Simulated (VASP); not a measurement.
# Li (R-3m) in VASP: further runs

The runs below take Li through single point, with LDA.

Program: VASP 6.6.1. These are calculated values, not measurements. Logs are shortened: lines on timing, memory, paths and dates and some standing lists are left out, and cuts for length are marked.

## 1. The cell of the first run

Symmetry: R-3m, No. 166, trigonal system. Conventional cell: a = 3.038 Å, b = 3.038 Å, c = 22.300 Å, α = 90.00°, β = 90.00°, γ = 120.00°. Within 4.0 Å of Li (site symmetry -3m) lie 12 Li at 3.04 Å. Li (site symmetry 3m) has 12 Li at 3.03 to 3.04 Å within 4.0 Å.

## 2. Single point, LDA (19.80 Å³/atom)

Input file INCAR:

```
PREC = Accurate
ENCUT = 520
EDIFF = 1E-7
ISMEAR = -1
SIGMA = 0.08
LREAL = F
LASPH = T
NELM = 60
ALGO = Normal
ISIF = 2
LWAVE = F
LCHARG = F
NBANDS = 12
```

Input file KPOINTS:

```
Automatic mesh
0
Gamma
  12 12 12
```

Input file POSCAR:

```
Li
1.0
    1.5188472484      0.8769068677      7.4333932688
   -1.5188472484      0.8769068677      7.4333932688
    0.0000000000     -1.7538137355      7.4333932688
Li
3
Direct
    0.0000000000      0.0000000000      0.0000000000
    0.2220000000      0.2220000000      0.2220000000
    0.7780000000      0.7780000000      0.7780000000
```

Potentials or basis: VASP PAW LDA potentials, release 64 (Li_sv).

Command:

```sh
cat potpaw_LDA.64/Li_sv/POTCAR > POTCAR
mpirun -np 1 vasp_std > vasp.out
```

OUTCAR:

```text
PREC = Accurate
   ENCUT = 520
   EDIFF = 1E-7
   ISMEAR = -1
   LREAL = F
   LASPH = T
   NELM = 60
   ISIF = 2

 ion  position               nearest neighbor table
   1  0.000  0.000  0.000-
   2  0.222  0.222  0.222-
   3  0.778  0.778  0.778-

  LATTYP: Found a trigonal (rhomboedric) cell.
 ALAT       =     7.6374863736
 COS(alpha) =     0.9209034946

  Lattice vectors:

 A1 = (   1.5188472484,   0.8769068677,   7.4333932688)
 A2 = (  -1.5188472484,   0.8769068677,   7.4333932688)
 A3 = (   0.0000000000,  -1.7538137355,   7.4333932688)

Analysis of symmetry for initial positions (statically):
=====================================================================
 Subroutine PRICEL returns:
 Original cell was already a primitive cell.

 Routine SETGRP: Setting up the symmetry group for a
 trigonal (rhombohedral) supercell.

 Subroutine GETGRP returns: Found 12 space group operations
 (whereof 12 operations were pure point group operations)
 out of a pool of 12 trial point group operations.

The static configuration has the point symmetry D_3d.

Analysis of symmetry for dynamics (positions and initial velocities):
=====================================================================
 Subroutine PRICEL returns:
 Original cell was already a primitive cell.

 Routine SETGRP: Setting up the symmetry group for a
 trigonal (rhombohedral) supercell.

 Subroutine GETGRP returns: Found 12 space group operations
 (whereof 12 operations were pure point group operations)
 out of a pool of 12 trial point group operations.

The dynamic configuration has the point symmetry D_3d.

 Subroutine INISYM returns: Found 12 space group operations
 (whereof 12 operations are pure point group operations),
 and found     1 'primitive' translations

----------------------------------------------------------------------------------------

                                     Primitive cell

  volume of cell :      59.4027

  direct lattice vectors                    reciprocal lattice vectors
     1.518847248  0.876906868  7.433393269     0.329197028  0.190061993  0.044842688
    -1.518847248  0.876906868  7.433393269    -0.329197028  0.190061993  0.044842688
     0.000000000 -1.753813736  7.433393269     0.000000000 -0.380123985  0.044842688

  length of vectors
     7.637486374  7.637486374  7.637486374     0.382759861  0.382759861  0.382759861

  position of ions in fractional coordinates (direct lattice)
     0.000000000  0.000000000  0.000000000
     0.222000000  0.222000000  0.222000000
     0.778000000  0.778000000  0.778000000

  ion indices of the primitive-cell ions
   primitive index   ion index
                 1           1
                 2           2
                 3           3

----------------------------------------------------------------------------------------

 KPOINTS: Automatic mesh

Automatic generation of k-mesh.
 Grid dimensions read from file:
 generate k-points for:   12   12   12

 Generating k-lattice:

  Cartesian coordinates                     Fractional coordinates (reciprocal lattice)
     0.027433086  0.015838499  0.003736891     0.083333333 -0.000000000  0.000000000
    -0.027433086  0.015838499  0.003736891    -0.000000000  0.083333333  0.000000000
     0.000000000 -0.031676999  0.003736891     0.000000000  0.000000000  0.083333333

  Length of vectors
     0.031896655  0.031896655  0.031896655

  Shift w.r.t. Gamma in fractional coordinates (k-lattice)
     0.000000000  0.000000000  0.000000000

 Subroutine IBZKPT returns following result:
 ===========================================

 Found    189 irreducible k-points:

 Following reciprocal coordinates:
            Coordinates               Weight
  0.000000  0.000000  0.000000      1.000000
  0.083333  0.000000  0.000000      6.000000
  0.166667  0.000000 -0.000000      6.000000
  0.250000  0.000000  0.000000      6.000000
  0.333333  0.000000  0.000000      6.000000
  0.416667  0.000000 -0.000000      6.000000
[... 16 lines left out ...]
  0.500000  0.166667  0.000000     12.000000
[... 41 lines left out ...]

  energy without entropy =       -6.12367583  energy(sigma->0) =       -6.13842851

 E-fermi :   0.6496     XC(G=0):  -7.2033

 val. band max:        0.6441832000   @ k =  -0.1667   0.1667   0.1667
 cond. band min:       0.6643393164   @ k =  -0.2500   0.3333   0.2500
 fundamental gap:      0.0201561165
 Fermi energy:         0.6495738399

 k-point     1 :       0.0000    0.0000    0.0000
  band No.  band energies     occupation
      1     -44.9268      2.00000
      2     -44.9108      2.00000
      3     -44.9054      2.00000
      4      -2.8567      2.00000
      5      -0.9145      2.00000
      6      -0.9144      2.00000
      7       6.4460      0.00000
      8       6.4741      0.00000
      9      13.4748      0.00000
     10      13.4748      0.00000
     11      13.6087      0.00000
     12      13.6087      0.00000

 k-point     2 :       0.0833    0.0000    0.0000
  band No.  band energies     occupation
      1     -44.9256      2.00000
      2     -44.9101      2.00000
      3     -44.9046      2.00000
      4      -2.7460      2.00000
      5      -0.8996      2.00000
      6      -0.6910      2.00000
      7       6.2820      0.00000
      8       6.7567      0.00000
      9      12.2513      0.00000
     10      12.6943      0.00000
     11      13.0151      0.00000
     12      13.1562      0.00000

 k-point     3 :       0.1667    0.0000   -0.0000
  band No.  band energies     occupation
      1     -44.9220      2.00000
      2     -44.9079      2.00000
      3     -44.9024      2.00000
      4      -2.4132      2.00000
      5      -0.6534      2.00000
      6      -0.2269      1.99997
      7       6.1788      0.00000
      8       7.1560      0.00000
      9      10.2199      0.00000
     10      11.2054      0.00000
     11      11.6570      0.00000
     12      12.1371      0.00000
[... 286 lines left out ...]
 k-point    23 :       0.5000    0.1667    0.0000
  band No.  band energies     occupation
      1     -44.9070      2.00000
      2     -44.8979      2.00000
      3     -44.8946      2.00000
      4       0.2750      1.98166
      5       1.3302      0.00040
      6       2.5755      0.00000
      7       4.2662      0.00000
      8       5.3279      0.00000
      9       5.9667      0.00000
     10       6.8141      0.00000
     11       7.9595      0.00000
     12       9.4320      0.00000

 k-point    24 :      -0.4167    0.1667    0.0000
  band No.  band energies     occupation
      1     -44.9059      2.00000
      2     -44.8968      2.00000
      3     -44.8944      2.00000
      4       1.0272      0.01767
      5       1.8517      0.00000
      6       2.1255      0.00000
      7       4.3791      0.00000
      8       4.6425      0.00000
      9       5.2268      0.00000
     10       7.1361      0.00000
     11       7.7146      0.00000
     12       9.3874      0.00000

 [... further k-points ...]

------------------------ aborting loop because EDIFF is reached ----------------------------------------

  FORCE on cell =-STRESS in cart. coord.  units (eV):
  Direction    XX          YY          ZZ          XY          YZ          ZX
  --------------------------------------------------------------------------------------
  -------------------------------------------------------------------------------------
  Total       -0.2329000     -0.2329000     -0.3011789      0.0000000      0.0000000      0.0000000
  in kB       -6.2816564     -6.2816564     -8.1232378      0.0000000      0.0000000      0.0000000
  external PRESSURE =      -6.8955169 kB  Pullay stress =       0.0000000 kB

 VOLUME and BASIS-vectors are now :
 -----------------------------------------------------------------------------
  energy-cutoff  :      520.00
  volume of cell :       59.40
      direct lattice vectors                 reciprocal lattice vectors
     1.518847248  0.876906868  7.433393269     0.329197028  0.190061993  0.044842688
    -1.518847248  0.876906868  7.433393269    -0.329197028  0.190061993  0.044842688
     0.000000000 -1.753813736  7.433393269     0.000000000 -0.380123985  0.044842688

 POSITION                                       TOTAL-FORCE (eV/Angst)
 -----------------------------------------------------------------------------------
      0.00000      0.00000      0.00000         0.000000      0.000000      0.000000
      0.00000     -0.00000      4.95064         0.000000     -0.000000      0.009789
      0.00000     -0.00000     17.34954         0.000000      0.000000     -0.009789
 -----------------------------------------------------------------------------------
    total drift:                               -0.000000     -0.000000      0.000000

  FREE ENERGIE OF THE ION-ELECTRON SYSTEM (eV)
  ---------------------------------------------------
  free  energy   TOTEN  =        -6.1531812000 eV

  energy  without entropy=       -6.1236758272  energy(sigma->0) =       -6.13842851
```

Wall time 14 min (1 thread of Intel Xeon 8259CL, shared host); peak memory 0.38 GiB.

What came out:

```
Free energy            : -6.1532 eV
Largest force          : 0.010 eV/Å
Band gap on the k mesh : zero (an odd number of electrons rules out a gap without spin polarisation)
```

Forces in eV/Å, atoms in the order of the input:
```
Li   0.000  0.000  0.000
Li   0.000  0.000  0.010
Li   0.000  0.000 -0.010
```

Caveat: the cutoff is under 1.25 times the usual one of these potentials, so pressure, stress and relaxed cells hold a basis-set (Pulay) error.

## 3. Single point, LDA (20.64 Å³/atom)

This run uses another cell than the first one, of 20.64 Å³/atom.

Input file INCAR:

```
SYSTEM = Li
PREC = Accurate
ENCUT = 520
EDIFF = 1E-6
ISMEAR = -1
SIGMA = 0.08
LREAL = .False.
LASPH = .True.
NELM = 80
ALGO = Normal
ISIF = 2
LWAVE = .False.
LCHARG = .False.
GGA = CA
NBANDS = 12
```

Input file KPOINTS:

```
Automatic mesh
0
Gamma
  12 12 12
  0 0 0
```

Input file POSCAR:

```
Li
1.0
    1.5400926188      0.8891728880      7.5373702775
   -1.5400926188      0.8891728880      7.5373702775
    0.0000000000     -1.7783457762      7.5373702775
Li
3
Direct
    0.0000000000      0.0000000000      0.0000000000
    0.2220000000      0.2220000000      0.2220000000
    0.7780000000      0.7780000000      0.7780000000
```

Potentials or basis: VASP PAW LDA potentials, release 64 (Li_sv).

Command:

```sh
cat potpaw_LDA.64/Li_sv/POTCAR > POTCAR
mpirun -np 1 vasp_std > vasp.out
```

Wall time 13 min (1 thread of Intel Xeon 8259CL, shared host); peak memory 0.39 GiB.

The run converged. Its results:

```yaml
Free_energy: -6.1400 eV
Largest_force: 0.009 eV/Å
Band_gap_on_the_k_mesh: zero (an odd number of electrons rules out a gap without spin polarisation)
```

Forces on the atoms (eV/Å):
```
Li   0.000  0.000  0.000
Li   0.000  0.000  0.009
Li   0.000  0.000 -0.009
```

Levels at points of the mesh, in eV from the Fermi level:
| k point | band 1 | band 2 | band 3 | band 4 | band 5 | band 6 | band 7 | band 8 | band 9 | band 10 |
| --- | --- | --- | --- | --- | --- | --- | --- | --- | --- | --- |
| (0.00, 0.00, 0.00) | -45.65 | -45.64 | -45.63 | -3.46 | -1.54 | -1.54 | 5.61 | 5.64 | 12.46 | 12.46 |
| (0.50, 0.00, 0.00) | -45.63 | -45.62 | -45.62 | -0.05 | 0.83 | 1.03 | 3.73 | 3.82 | 4.45 | 8.31 |
| (0.50, 0.50, 0.00) | -45.63 | -45.62 | -45.62 | 0.25 | 0.33 | 1.16 | 3.22 | 4.36 | 5.49 | 6.66 |
| (0.50, 0.50, 0.50) | -45.65 | -45.64 | -45.63 | -2.97 | -2.97 | 0.00 | 2.93 | 10.31 | 10.36 | 12.15 |

Caveat: the cutoff is under 1.25 times the usual one of these potentials, so pressure, stress and relaxed cells hold a basis-set (Pulay) error.

## 4. Single point, LDA

This run uses another cell than the first one, of 21.06 Å³/atom.

Input file INCAR:

```
SYSTEM = Li
PREC     = Accurate       ! precision mode
ENCUT    = 520            ! plane-wave cutoff, eV
EDIFF    = 1E-6           ! SCF threshold, eV
ISMEAR   = -1             ! smearing method
SIGMA    = 0.08           ! smearing width, eV
LREAL    = .False.        ! projectors in reciprocal space
LASPH    = .True.         ! aspherical terms in the spheres
NELM     = 60             ! most SCF steps
ALGO     = Normal         ! electronic algorithm
ISIF     = 2              ! what is computed and relaxed
LWAVE    = .False.        ! write WAVECAR
LCHARG   = .False.        ! write CHGCAR
GGA      = CA             ! functional
NBANDS   = 12             ! bands
```

Input file KPOINTS:

```
regular mesh
0
Gamma
  12 12 12
  0 0 0
```

Input file POSCAR:

```
Li
1.0
    1.5504989657      0.8951809952      7.5883000000
   -1.5504989657      0.8951809952      7.5883000000
    0.0000000000     -1.7903619905      7.5883000000
Li
3
Direct
    0.0000000000      0.0000000000      0.0000000000
    0.2220000000      0.2220000000      0.2220000000
    0.7780000000      0.7780000000      0.7780000000
```

Command:

```sh
cat potpaw_LDA.64/Li_sv/POTCAR > POTCAR
mpirun -np 1 vasp_std > vasp.out
```

Run time: 14 min. Hardware: 1 thread of Intel Xeon 8259CL, shared host; peak memory 0.39 GiB.

It converged, with:

```yaml
Free_energy: -6.1306 eV
Largest_force: 0.009 eV/Å
Band_gap_on_the_k_mesh: zero (an odd number of electrons rules out a gap without spin polarisation)
```

Forces in eV/Å, atoms in the order of the input:
```
Li   0.000  0.000  0.000
Li   0.000  0.000  0.009
Li   0.000  0.000 -0.009
```

Levels at points of the mesh, in eV from the Fermi level:
```
           k point  band 2  band 3  band 4  band 5  band 6  band 7  band 8  band 9
(0.00, 0.00, 0.00)  -45.67  -45.67   -3.43   -1.53   -1.53    5.53    5.56   12.28
(0.50, 0.00, 0.00)  -45.66  -45.66   -0.04    0.82    1.02    3.66    3.76    4.38
(0.50, 0.50, 0.00)  -45.66  -45.66    0.25    0.33    1.14    3.15    4.30    5.42
(0.50, 0.50, 0.50)  -45.68  -45.66   -2.95   -2.95    0.01    2.86   10.17   10.22
```

Caveat: the cutoff is under 1.25 times the usual one of these potentials, so pressure, stress and relaxed cells hold a basis-set (Pulay) error.

## 5. Single point, LDA (21.28 Å³/atom)

This run uses another cell than the first one, of 21.28 Å³/atom.

Input file INCAR:

```
  ALGO = Normal
  EDIFF = 1E-7
  ENCUT = 520
  GGA = CA
  ISIF = 2
  ISMEAR = -1
  LASPH = T
  LCHARG = F
  LREAL = F
  LWAVE = F
  NBANDS = 12
  NELM = 60
  PREC = Accurate
  SIGMA = 0.08
```

Input file KPOINTS:

```
k-points
0
Gamma
  12 12 12
```

Input file POSCAR:

```
Li
1.0
    1.5556501629      0.8981550403      7.6135104842
   -1.5556501629      0.8981550403      7.6135104842
    0.0000000000     -1.7963100807      7.6135104842
Li
3
Direct
    0.0000000000      0.0000000000      0.0000000000
    0.2220000000      0.2220000000      0.2220000000
    0.7780000000      0.7780000000      0.7780000000
```

Command:

```sh
cat potpaw_LDA.64/Li_sv/POTCAR > POTCAR
mpirun -np 1 vasp_std > vasp.out
```

It took 14 min on 1 thread of Intel Xeon 8259CL, shared host; peak memory 0.39 GiB.

Results (log left out):

```
Free energy            : -6.1253 eV
Largest force          : 0.008 eV/Å
Band gap on the k mesh : zero (an odd number of electrons rules out a gap without spin polarisation)
```

Forces on the atoms (eV/Å):
```
Li   0.000  0.000  0.000
Li   0.000  0.000  0.008
Li   0.000  0.000 -0.008
```

Levels at points of the mesh, in eV from the Fermi level:
| k point | band 1 | band 2 | band 3 | band 4 | band 5 | band 6 | band 7 | band 8 | band 9 | band 10 |
| --- | --- | --- | --- | --- | --- | --- | --- | --- | --- | --- |
| (0.00, 0.00, 0.00) | -45.70 | -45.69 | -45.68 | -3.42 | -1.52 | -1.52 | 5.49 | 5.51 | 12.19 | 12.19 |
| (0.50, 0.00, 0.00) | -45.69 | -45.68 | -45.68 | -0.04 | 0.81 | 1.02 | 3.63 | 3.73 | 4.35 | 8.13 |
| (0.50, 0.50, 0.00) | -45.69 | -45.68 | -45.68 | 0.25 | 0.33 | 1.13 | 3.12 | 4.27 | 5.39 | 6.51 |
| (0.50, 0.50, 0.50) | -45.70 | -45.69 | -45.68 | -2.94 | -2.94 | 0.02 | 2.83 | 10.10 | 10.15 | 11.89 |

Caveat: the cutoff is under 1.25 times the usual one of these potentials, so pressure, stress and relaxed cells hold a basis-set (Pulay) error.

## 6. Single point, LDA (21.91 Å³/atom)

This run uses another cell than the first one, of 21.91 Å³/atom.

Input file INCAR:

```
PREC     = Accurate       # precision mode
ENCUT    = 520            # plane-wave cutoff, eV
EDIFF    = 1E-7           # SCF threshold, eV
ISMEAR   = -1             # smearing method
SIGMA    = 0.08           # smearing width, eV
LREAL    = F              # projectors in reciprocal space
LASPH    = T              # aspherical terms in the spheres
NELM     = 80             # most SCF steps
ALGO     = Normal         # electronic algorithm
ISIF     = 2              # what is computed and relaxed
LWAVE    = F              # write WAVECAR
LCHARG   = F              # write CHGCAR
NBANDS   = 12             # bands
```

Input file KPOINTS:

```
regular mesh
0
Gamma
  12 12 12
```

Input file POSCAR:

```
Li
1.0
    1.5709026077      0.9069610434      7.6881575040
   -1.5709026077      0.9069610434      7.6881575040
    0.0000000000     -1.8139220869      7.6881575040
Li
3
Direct
    0.0000000000      0.0000000000      0.0000000000
    0.2220000000      0.2220000000      0.2220000000
    0.7780000000      0.7780000000      0.7780000000
```

Potentials or basis: VASP PAW LDA potentials, release 64 (Li_sv).

Command:

```sh
cat potpaw_LDA.64/Li_sv/POTCAR > POTCAR
mpirun -np 1 vasp_std > vasp.out
```

It took 14 min on 1 thread of Intel Xeon 8259CL, shared host; peak memory 0.39 GiB.

Results (log left out):

* Free energy: -6.1070 eV
* Largest force: 0.008 eV/Å
* Band gap on the k mesh: zero (an odd number of electrons rules out a gap without spin polarisation)

Forces on the atoms (eV/Å):
```
Li   0.000  0.000  0.000
Li   0.000  0.000  0.008
Li   0.000  0.000 -0.008
```

Levels at points of the mesh, in eV from the Fermi level:
```csv
k point,band 2,band 3,band 4,band 5,band 6,band 7,band 8,band 9
"(0.00, 0.00, 0.00)",-45.74,-45.74,-3.38,-1.51,-1.51,5.37,5.39,11.95
"(0.50, 0.00, 0.00)",-45.73,-45.73,-0.03,0.79,1.01,3.54,3.64,4.26
"(0.50, 0.50, 0.00)",-45.73,-45.73,0.25,0.34,1.10,3.03,4.18,5.29
"(0.50, 0.50, 0.50)",-45.75,-45.74,-2.91,-2.91,0.03,2.74,9.90,9.94
```

Caveat: the cutoff is under 1.25 times the usual one of these potentials, so pressure, stress and relaxed cells hold a basis-set (Pulay) error.

## 7. Summary

```csv
cell,gap on the mesh (eV),largest force (eV/Å)
"a = 7.637 Å, angles 22.9°, 3 atoms",none,0.01
"a = 7.744 Å, angles 22.9°, 3 atoms",none,0.01
"a = 7.797 Å, angles 22.9°, 3 atoms",none,0.01
"a = 7.823 Å, angles 22.9°, 3 atoms",none,0.01
"a = 7.899 Å, angles 22.9°, 3 atoms",none,0.01
```

Alike in all rows: task single point; level LDA; potentials or basis VASP PAW LDA potentials, release 64 (Li_sv); no spin polarisation; k mesh 12 × 12 × 12; cutoff (eV) 520; smearing fermi-dirac 0.08 eV.

Caveats: the cutoff is under 1.25 times the usual one of these potentials, so pressure, stress and relaxed cells hold a basis-set (Pulay) error.

Total energies depend on the potentials used, so only differences within one code and one set of settings carry meaning.

The gap in the log of VASP goes by the Fermi energy; the results here count the filled bands.